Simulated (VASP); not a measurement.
# Fe (Im-3m) in VASP: a series of runs

Runs on Fe. Level: LDA. Tasks: single point.

Everything below comes from runs of VASP 6.6.1. Logs are shortened: lines on timing, memory, paths and dates and some standing lists are left out, and cuts for length are marked.

### 1 The cell of the first run

Symmetry: Im-3m, No. 229, cubic system. Conventional cell: a = 2.750 Å, b = 2.750 Å, c = 2.750 Å, α = 90.00°, β = 90.00°, γ = 90.00°. Within 3.1 Å of Fe (site symmetry m-3m) lie 14 Fe at 2.38 to 2.75 Å.

### 2 Single point, LDA

Input file INCAR:

```
SYSTEM = Fe
PREC = Accurate
ENCUT = 520
EDIFF = 1E-6
ISMEAR = 0
SIGMA = 0.05
LREAL = .FALSE.
LASPH = .TRUE.
NELM = 80
ALGO = Normal
ISIF = 2
LWAVE = .FALSE.
LCHARG = .TRUE.
LELF = .TRUE.
LVHAR = .TRUE.
NBANDS = 10
```

Input file KPOINTS:

```
Automatic mesh
0
G
  22 22 22
  0 0 0
```

Input file POSCAR:

```
Fe
1.0
   -1.3748523950      1.3748523950      1.3748523950
    1.3748523950     -1.3748523950      1.3748523950
    1.3748523950      1.3748523950     -1.3748523950
Fe
1
Direct
    0.0000000000      0.0000000000      0.0000000000
```

Potentials or basis: VASP PAW LDA potentials, release 64 (Fe).

Started as:

```console
> cat potpaw_LDA.64/Fe/POTCAR > POTCAR
> mpirun -np 1 vasp_std > vasp.out
```

OUTCAR:

```text
SYSTEM = Fe
   PREC = Accurate
   ENCUT = 520
   EDIFF = 1E-6
   ISMEAR = 0
   LREAL = .FALSE.
   LASPH = .TRUE.
   NELM = 80
   ISIF = 2

 ion  position               nearest neighbor table
   1  0.000  0.000  0.000-

  LATTYP: Found a body centered cubic cell.
 ALAT       =     2.7497047900

  Lattice vectors:

 A1 = (  -1.3748523950,   1.3748523950,   1.3748523950)
 A2 = (   1.3748523950,  -1.3748523950,   1.3748523950)
 A3 = (   1.3748523950,   1.3748523950,  -1.3748523950)

Analysis of symmetry for initial positions (statically):
=====================================================================
 Subroutine PRICEL returns:
 Original cell was already a primitive cell.

 Routine SETGRP: Setting up the symmetry group for a
 body centered cubic supercell.

 Subroutine GETGRP returns: Found 48 space group operations
 (whereof 48 operations were pure point group operations)
 out of a pool of 48 trial point group operations.

The static configuration has the point symmetry O_h .

Analysis of symmetry for dynamics (positions and initial velocities):
=====================================================================
 Subroutine PRICEL returns:
 Original cell was already a primitive cell.

 Routine SETGRP: Setting up the symmetry group for a
 body centered cubic supercell.

 Subroutine GETGRP returns: Found 48 space group operations
 (whereof 48 operations were pure point group operations)
 out of a pool of 48 trial point group operations.

The dynamic configuration has the point symmetry O_h .

 Subroutine INISYM returns: Found 48 space group operations
 (whereof 48 operations are pure point group operations),
 and found     1 'primitive' translations

----------------------------------------------------------------------------------------

                                     Primitive cell

  volume of cell :      10.3951

  direct lattice vectors                    reciprocal lattice vectors
    -1.374852395  1.374852395  1.374852395     0.000000000  0.363675404  0.363675404
     1.374852395 -1.374852395  1.374852395     0.363675404  0.000000000  0.363675404
     1.374852395  1.374852395 -1.374852395     0.363675404  0.363675404  0.000000000

  length of vectors
     2.381314201  2.381314201  2.381314201     0.514314688  0.514314688  0.514314688

  position of ions in fractional coordinates (direct lattice)
     0.000000000  0.000000000  0.000000000

  ion indices of the primitive-cell ions
   primitive index   ion index
                 1           1

----------------------------------------------------------------------------------------

 KPOINTS: Automatic mesh

Automatic generation of k-mesh.
 Grid dimensions read from file:
 generate k-points for:   22   22   22

 Generating k-lattice:

  Cartesian coordinates                     Fractional coordinates (reciprocal lattice)
     0.000000000  0.016530700  0.016530700     0.045454545  0.000000000  0.000000000
     0.016530700  0.000000000  0.016530700     0.000000000  0.045454545  0.000000000
     0.016530700  0.016530700  0.000000000     0.000000000  0.000000000  0.045454545

  Length of vectors
     0.023377940  0.023377940  0.023377940

  Shift w.r.t. Gamma in fractional coordinates (k-lattice)
     0.000000000  0.000000000  0.000000000

 Subroutine IBZKPT returns following result:
 ===========================================

 Found    328 irreducible k-points:

 Following reciprocal coordinates:
            Coordinates               Weight
  0.000000  0.000000  0.000000      1.000000
  0.045455  0.000000  0.000000     12.000000
  0.090909  0.000000  0.000000     12.000000
  0.136364  0.000000  0.000000     12.000000
  0.181818  0.000000  0.000000     12.000000
  0.227273  0.000000  0.000000     12.000000
[... 16 lines left out ...]
  0.090909  0.090909  0.000000     24.000000
  0.136364  0.090909  0.000000     48.000000
 [... further k-points ...]
   k-points           NKPTS =    328   k-points in BZ     NKDIM =    328   number of bands    NBANDS=     10
   number of dos      NEDOS =    301   number of ions     NIONS =      1
   total plane-waves  NPLWV =   5832
   dimension x,y,z NGX =    18 NGY =   18 NGZ =   18
   dimension x,y,z NGXF=    36 NGYF=   36 NGZF=   36
   ions per type =               1
   NGX,Y,Z   is equivalent  to a cutoff of  12.57, 12.57, 12.57 a.u.
   NGXF,Y,Z  is equivalent  to a cutoff of  25.13, 25.13, 25.13 a.u.
 SYSTEM =  Fe
   PREC   = accura    normal or accurate (medium, high low for compatibility)
   ISTART =      0    job   : 0-new  1-cont  2-samecut
   ICHARG =      2    charge: 1-file 2-atom 10-const
   ISPIN  =      1    spin polarized calculation?
   LNONCOLLINEAR =      F non collinear calculations
   LSORBIT =      F    spin-orbit coupling
   LASPH  =      T    aspherical Exc in radial PAW
   ENCUT  =  520.0 eV  38.22 Ry    6.18 a.u.   4.43  4.43  4.43*2*pi/ulx,y,z
   NELM   =     80;   NELMIN=  2; NELMDL= -5     # of ELM steps
   EDIFF  = 0.1E-05   stopping-criterion for ELM
   LREAL  =      F    real-space projection
   EDIFFG = 0.1E-04   stopping-criterion for IOM
   NSW    =      0    number of steps for IOM
   IBRION =     -1    ionic relax: 0-MD 1-quasi-New 2-CG
   NFREE  =      0    steps in history (QN), initial steepest desc. (CG)
   ISIF   =      2    stress and relaxation
   ISYM   =      2    0-nonsym 1-usesym 2-fastsym
   POTIM  = 0.5000    time-step for ionic-motion
   TEBEG  =    0.0;   TEEND  =   0.0 temperature during run
   PSTRESS=    0.0 pullay stress
   NELECT =       8.0000    total number of electrons
   NUPDOWN=      -1.0000    fix difference up-down
   EMIN   =  10.00;   EMAX   =-10.00  energy-range for DOS
   EFERMI =   0.00;   METHOD = LEGACY
   ISMEAR =     0;   SIGMA  =   0.05  broadening in eV -4-tet -1-fermi 0-gaus
   EFERMI_NEDOS =   21; number of points for ismear=-14 and -15
   IALGO  =     38    algorithm
   IMIX   =      4    mixing-type and parameters
     AMIX     =   0.40;   BMIX     =  1.00
     AMIX_MAG =   1.60;   BMIX_MAG =  1.00
  volume/ion in A,a.u.               =      10.40        70.15
  Fermi-wavevector in a.u.,A,eV,Ry     =   1.500245  2.835051 30.623096  2.250734
  Thomas-Fermi vector in A             =   2.611770
   LORBIT       =      0    0 simple, 1 ext, 2 COOP (PROOUT), +10 PAW based schemes
   GGA     = CA    functional components
   LHFCALC =     F    Hartree Fock is set to
   AEXX    =    0.0000 exact exchange contribution
   IVDW    =     0    specifies the selected vdW correction
   LEPSILON=     F    determine dielectric tensor
   LRPA    =     F    only Hartree local field effects (RPA)
 non-spin polarized calculation
 Gauss-broadening in eV      SIGMA  =   0.05
  energy-cutoff  :      520.00
  volume of cell :       10.40
 maximum number of plane-waves:       321
 NGX is ok and might be reduce to    18
   NGX =  9   NGY =  9   NGZ =  9

 number of electron       7.9999992 magnetization

 Free energy of the ion-electron system (eV)
  ---------------------------------------------------
  ext. energy  EPLUGINS =         0.00000000
  ---------------------------------------------------
  free energy    TOTEN  =        -8.94835383 eV

  energy without entropy =       -8.94431301  energy(sigma->0) =       -8.94633342

 E-fermi :   6.6749     XC(G=0): -13.9556

 val. band max:        6.6730536044   @ k =  -0.3636  -0.4091   0.0909
 cond. band min:       6.6804606139   @ k =  -0.0909   0.0909   0.0455
 fundamental gap:      0.0074070094
 Fermi energy:         6.6748521568

 k-point     1 :       0.0000    0.0000    0.0000
  band No.  band energies     occupation
      1      -2.2156      2.00000
      2       4.8584      2.00000
      3       4.8584      2.00000
      4       4.8584      2.00000
      5       6.6085      1.93926
      6       6.6085      1.93925
      7      32.4939      0.00000
      8      32.4939      0.00000
      9      32.4939      0.00000
     10      38.3374      0.00000

 k-point     2 :       0.0455    0.0000    0.0000
  band No.  band energies     occupation
      1      -2.1232      2.00000
      2       4.8293      2.00000
      3       4.8555      2.00000
      4       4.9130      2.00000
      5       6.5772      1.99423
      6       6.6108      1.92976
      7      31.9664      0.00000
      8      32.3927      0.00000
      9      32.4634      0.00000
     10      37.9904      0.00000

 k-point     3 :       0.0909    0.0000    0.0000
  band No.  band energies     occupation
      1      -1.8499      2.00000
      2       4.7448      2.00000
      3       4.8413      2.00000
      4       5.0740      2.00000
      5       6.4963      2.00000
      6       6.6181      1.89149
      7      30.6459      0.00000
      8      32.0307      0.00000
      9      32.3811      0.00000
     10      37.5145      0.00000

 k-point     4 :       0.1364    0.0000    0.0000
  band No.  band energies     occupation
      1      -1.4086      2.00000
      2       4.6136      2.00000
      3       4.8028      2.00000
      4       5.3338      2.00000
      5       6.4010      2.00000
      6       6.6315      1.77972
      7      28.8862      0.00000
      8      31.3418      0.00000
      9      32.2679      0.00000
     10      36.5182      0.00000

 k-point     5 :       0.1818    0.0000    0.0000
  band No.  band energies     occupation
      1      -0.8241      2.00000
      2       4.4483      2.00000
      3       4.7332      2.00000
      4       5.6787      2.00000
      5       6.3346      2.00000
      6       6.6522      1.47771
      7      26.8919      0.00000
      8      30.4082      0.00000
      9      32.1453      0.00000
     10      34.9371      0.00000

 k-point     6 :       0.2273    0.0000    0.0000
  band No.  band energies     occupation
      1      -0.1418      2.00000
      2       4.2641      2.00000
      3       4.6599      2.00000
      4       6.0894      2.00000
      5       6.3235      2.00000
      6       6.6808      0.86650
      7      24.7901      0.00000
      8      29.3872      0.00000
      9      32.0288      0.00000
     10      33.4449      0.00000
[... 183 lines left out ...]
 k-point    21 :       0.4091    0.0455   -0.0000
  band No.  band energies     occupation
      1       1.7458      2.00000
      2       3.6015      2.00000
      3       6.1556      2.00000
      4       6.6094      1.93586
      5       7.0367      0.00000
      6       8.1411      0.00000
      7      16.3716      0.00000
      8      25.7540      0.00000
      9      28.3337      0.00000
     10      32.1569      0.00000

 k-point    22 :       0.4545    0.0455    0.0000
  band No.  band energies     occupation
      1       1.7625      2.00000
      2       3.5534      2.00000
      3       6.4666      2.00000
      4       6.6034      1.95681
      5       7.2358      0.00000
      6       8.4043      0.00000
      7      15.4824      0.00000
      8      25.5414      0.00000
      9      28.0275      0.00000
     10      32.1263      0.00000

 k-point    23 :       0.0909    0.0909    0.0000
  band No.  band energies     occupation
      1      -1.1504      2.00000
      2       4.6010      2.00000
      3       4.6805      2.00000
      4       5.5234      2.00000
      5       6.3269      2.00000
      6       6.6686      1.13943
      7      28.5251      0.00000
      8      29.7841      0.00000
      9      32.9525      0.00000
     10      34.8145      0.00000

 k-point    24 :       0.1364    0.0909    0.0000
  band No.  band energies     occupation
      1      -0.5772      2.00000
      2       4.4529      2.00000
      3       4.5773      2.00000
      4       5.8884      2.00000
      5       6.2528      2.00000
      6       6.7128      0.28343
      7      26.8635      0.00000
      8      28.6052      0.00000
      9      32.9280      0.00000
     10      33.4388      0.00000

 [... further k-points ...]

------------------------ aborting loop because EDIFF is reached ----------------------------------------

  FORCE on cell =-STRESS in cart. coord.  units (eV):
  Direction    XX          YY          ZZ          XY          YZ          ZX
  --------------------------------------------------------------------------------------
  -------------------------------------------------------------------------------------
  Total       -1.0919919     -1.0919919     -1.0919919      0.0000000     -0.0000000     -0.0000000
  in kB     -168.3068446   -168.3068446   -168.3068446      0.0000000     -0.0000000     -0.0000000
  external PRESSURE =    -168.3068446 kB  Pullay stress =       0.0000000 kB

 VOLUME and BASIS-vectors are now :
 -----------------------------------------------------------------------------
  energy-cutoff  :      520.00
  volume of cell :       10.40
      direct lattice vectors                 reciprocal lattice vectors
    -1.374852395  1.374852395  1.374852395     0.000000000  0.363675404  0.363675404
     1.374852395 -1.374852395  1.374852395     0.363675404  0.000000000  0.363675404
     1.374852395  1.374852395 -1.374852395     0.363675404  0.363675404  0.000000000

 POSITION                                       TOTAL-FORCE (eV/Angst)
 -----------------------------------------------------------------------------------
      0.00000      0.00000      0.00000        -0.000000      0.000000     -0.000000
 -----------------------------------------------------------------------------------
    total drift:                                0.000000      0.000000     -0.000000

  FREE ENERGIE OF THE ION-ELECTRON SYSTEM (eV)
  ---------------------------------------------------
  free  energy   TOTEN  =        -8.9483538294 eV

  energy  without entropy=       -8.9443130105  energy(sigma->0) =       -8.94633342
```

Wall time 13 s (1 thread of Intel Xeon 6975P-C (Granite Rapids), shared host); peak memory 0.13 GiB.

Results:

| Item | Value |
| --- | --- |
| Free energy | -8.9484 eV |
| Pressure | -16.8 GPa |
| Band gap on the k mesh | zero (bands 4 and 5 overlap by 2.16 eV) |

Caveat: the cell stands under tension; the run has no spin polarisation.

### 3 Single point, LDA, collinear spin, ferromagnetic start (9.98 Å³/atom)

This run uses another cell than the first one, of 9.98 Å³/atom.

Input file INCAR:

```
  PREC = Accurate
  ENCUT = 520
  EDIFF = 1E-6
  ISMEAR = 0
  SIGMA = 0.05
  LREAL = False
  LASPH = True
  NELM = 150
  ALGO = Normal
  ISIF = 2
  LWAVE = False
  LCHARG = False
  ISPIN = 2
  MAGMOM = 2.13
  LORBIT = 11
  LMAXMIX = 4
  NBANDS = 14
```

Input file KPOINTS:

```
regular mesh
0
Gamma
  22 22 22
```

Input file POSCAR:

```
Fe
1.0
   -1.3562710308      1.3562710308      1.3562710308
    1.3562710308     -1.3562710308      1.3562710308
    1.3562710308      1.3562710308     -1.3562710308
Fe
1
Direct
    0.0000000000      0.0000000000      0.0000000000
```

Potentials or basis: VASP PAW LDA potentials, release 64 (Fe).

Started as:

```console
> cat potpaw_LDA.64/Fe/POTCAR > POTCAR
> mpirun -np 1 vasp_std > vasp.out
```

Wall time 36 s (1 thread of Intel Xeon 6975P-C (Granite Rapids), shared host); peak memory 0.17 GiB.

The run converged. Its results:

- Free energy: -9.2118 eV
- Pressure: 10.4 GPa
- Net moment: 1.88 μB per cell
- Site moments: Fe +1.84 μB
- Valence electrons inside the program's atomic spheres: Fe 7.58

Levels at points of the mesh, in eV from the Fermi level:
Spin up:
```csv
k point,band 3,band 4,band 5,band 6,band 7,band 8
"(0.00, 0.00, 0.00)",-2.61,-2.61,-0.96,-0.96,26.06,26.06
"(0.50, 0.00, 0.00)",-0.91,-0.71,0.34,0.72,8.56,19.28
"(0.50, 0.50, 0.50)",0.38,0.38,0.38,10.70,10.70,10.70
```
Spin down:
```csv
k point,band 1,band 2,band 3,band 4,band 5,band 6,band 7
"(0.00, 0.00, 0.00)",-8.99,-1.09,-1.09,-1.09,1.08,1.08,26.24
"(0.50, 0.00, 0.00)",-4.67,-2.59,0.72,1.00,1.39,2.48,9.75
"(0.50, 0.50, 0.50)",-4.29,-4.29,2.12,2.12,2.12,11.15,11.15
```

Caveat: the cell stands under pressure.

### 4 Single point, LDA, collinear spin, ferromagnetic start (10.19 Å³/atom)

This run uses another cell than the first one, of 10.19 Å³/atom.

Input file INCAR:

```
SYSTEM = Fe
PREC     = Accurate       ! precision mode
ENCUT    = 520            ! plane-wave cutoff, eV
EDIFF    = 1E-6           ! SCF threshold, eV
ISMEAR   = 0              ! smearing method
SIGMA    = 0.05           ! smearing width, eV
LREAL    = .False.        ! projectors in reciprocal space
LASPH    = .True.         ! aspherical terms in the spheres
NELM     = 150            ! most SCF steps
ALGO     = Normal         ! electronic algorithm
ISIF     = 2              ! what is computed and relaxed
LWAVE    = .False.        ! write WAVECAR
LCHARG   = .False.        ! write CHGCAR
ISPIN    = 2              ! spin polarisation
MAGMOM   = 2.18           ! initial moments
LORBIT   = 11             ! projections on sites
LMAXMIX  = 4              ! l up to which the mixer works
NBANDS   = 14             ! bands
```

Input file KPOINTS:

```
Automatic mesh
0
Gamma
  22 22 22
  0 0 0
```

Input file POSCAR:

```
Fe
1.0
   -1.3656249197      1.3656249197      1.3656249197
    1.3656249197     -1.3656249197      1.3656249197
    1.3656249197      1.3656249197     -1.3656249197
Fe
1
Direct
    0.0000000000      0.0000000000      0.0000000000
```

Started as:

```console
> cat potpaw_LDA.64/Fe/POTCAR > POTCAR
> mpirun -np 1 vasp_std > vasp.out
```

Run time: 38 s. Hardware: 1 thread of Intel Xeon 6975P-C (Granite Rapids), shared host; peak memory 0.17 GiB.

Results (log left out):

| Item | Value |
| --- | --- |
| Free energy | -9.2213 eV |
| Pressure | 4.3 GPa |
| Net moment | 1.91 μB per cell |
| Site moments | Fe +1.88 μB |
| Valence electrons inside the program's atomic spheres | Fe 7.53 |

Levels at points of the mesh, in eV from the Fermi level:
Spin up:
```tsv
k point	band 1	band 2	band 3	band 4	band 5	band 6	band 7	band 8	band 9	band 10
(0.00, 0.00, 0.00)	-9.23	-2.55	-2.55	-2.55	-0.96	-0.96	25.87	25.87	25.87	31.77
(0.50, 0.00, 0.00)	-5.61	-3.86	-0.91	-0.71	0.35	0.67	8.36	19.12	21.78	25.01
(0.50, 0.50, 0.50)	-5.52	-5.52	0.34	0.34	0.34	10.55	10.55	10.55	16.81	16.81
```
Spin down:
| k point | band 1 | band 2 | band 3 | band 4 | band 5 | band 6 |
| --- | --- | --- | --- | --- | --- | --- |
| (0.00, 0.00, 0.00) | -8.86 | -1.01 | -1.01 | -1.01 | 1.11 | 1.11 |
| (0.50, 0.00, 0.00) | -4.51 | -2.46 | 0.73 | 1.03 | 1.41 | 2.47 |
| (0.50, 0.50, 0.50) | -4.12 | -4.12 | 2.11 | 2.11 | 2.11 | 10.99 |

Caveat: the cell stands under pressure.

### 5 Overview

| spin | cell | gap on the mesh (eV) | pressure (GPa) | moment (μB) |
| --- | --- | --- | --- | --- |
| off | a = 2.381 Å, angles 109.5°, 1 atom | none | -16.8 | - |
| collinear, ferromagnetic start | a = 2.349 Å, angles 109.5°, 1 atom | none | 10.4 | 1.88 |
| collinear, ferromagnetic start | a = 2.365 Å, angles 109.5°, 1 atom | none | 4.3 | 1.91 |

Alike in all rows: task single point; level LDA; potentials or basis VASP PAW LDA potentials, release 64 (Fe); k mesh 22 × 22 × 22; cutoff (eV) 520; smearing gaussian 0.05 eV.

Caveats: the cell stands under pressure (at least some runs); the cell stands under tension (at least some runs).

Absolute energies hang on the potentials; compare differences alone.
